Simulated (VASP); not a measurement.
Set up this calculation in VASP 6.6.1, as the native input.

- Task: single point
- Functional: PBEsol
- Potentials or basis: VASP PAW PBE potentials, release 64 (Zr_sv)
- Cutoff: 500 eV
- k mesh: 16 × 16 × 16
- Occupations: gaussian, width 0.1 eV
- Spin: no spin polarisation
- Dipole correction: no
- Further INCAR settings: ALGO = Normal; EDIFF = 1e-06; NBANDS = 12

The structure of Zr lies in POSCAR:

```
Zr
1.0
   -1.8180907000      1.8180907000      1.8180907000
    1.8180907000     -1.8180907000      1.8180907000
    1.8180907000      1.8180907000     -1.8180907000
Zr
1
Direct
    0.0000000000      0.0000000000      0.0000000000
```

This isn't the form of Zr at room conditions, which is hcp.

This cell differs from its parent crystal: strained.

The input as run:

INCAR

```
SYSTEM = Zr
  PREC = Accurate
  ENCUT = 500
  EDIFF = 1E-6
  ISMEAR = 0
  SIGMA = 0.1
  LREAL = .FALSE.
  LASPH = .TRUE.
  NELM = 120
  ALGO = Normal
  ISIF = 2
  LWAVE = .FALSE.
  LCHARG = .FALSE.
  GGA = PS
  NBANDS = 12
  GGA_COMPAT = .FALSE.
```

KPOINTS

```
regular mesh
0
G
  16 16 16
  0 0 0
```

Potentials or basis: VASP PAW PBE potentials, release 64 (Zr_sv).

Run with:

```bash
$ cat potpaw_PBE.64/Zr_sv/POTCAR > POTCAR
$ mpirun -np 1 vasp_std > vasp.out
```

It gave:

```
Pressure               : -7.7 GPa
Band gap on the k mesh : zero (bands 6 and 7 overlap by 1.79 eV)
```

Caveat: the cell differs from its parent crystal (strained); the cell stands under tension; the PAW data sets were made with another functional, which shifts forces and pressure a little.

It took 39 s on 1 thread of Intel Xeon 8259CL, with other jobs on the host, peak memory 0.16 GiB.
